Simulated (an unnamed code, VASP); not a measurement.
## TiIn5 in VASP and in the unnamed code

```xyz
6
Lattice="-3.9804 3.9804 3.0461 3.9804 -3.9804 3.0461 3.9804 3.9804 -3.0461" Properties=species:S:1:pos:R:3 pbc="T T T"
Ti    0.0000    0.0000    0.0000
In    2.0323    2.0323    3.0461
In    1.9481    1.9481    0.0000
In   -2.0323    2.0323    3.0461
In    2.0323   -2.0323    3.0461
In    0.0000    0.0000    3.0461
```

Alike in both runs: functional PBE; k mesh 8 × 8 × 8; occupations gaussian, width 0.1 eV; no spin polarisation.

The unnamed code relaxed the structure, and its values are those at the end. VASP's run is a single point on that final structure, the one shown.

```csv
,VASP,unnamed code
version,VASP 6.6.1,unnamed code
potentials or method,"VASP PAW PBE potentials, release 64 (Ti_sv, In_d)","scalar-relativistic, plane waves, PAW"
plane-wave cutoff (eV),520,420
valence electrons in the cell,77,77
```

|  | VASP | unnamed code | unnamed code less VASP |
| --- | --- | --- | --- |
| gap on the k mesh at the Fermi level (eV) | none | none | - |
| pressure (GPa) | 0.0 | 0.0 | +0.03 |

A gap of «none» marks a metal or a gap that the smearing closes.

Time and hardware:

- unnamed code: 55 s of wall time on 1 thread of an Intel Xeon 6975P-C (Granite Rapids), started by `dft run input.yaml --threads 1 --pin off --max-ram 2560MiB --backend cpu --events-out ev --progress --plain --runs-dir out`.

Each run was timed once on a shared host, so it is rough. The unnamed code's time covers its whole relaxation, of 4 steps. The unnamed code was a development build. These times show the scale of the cost.
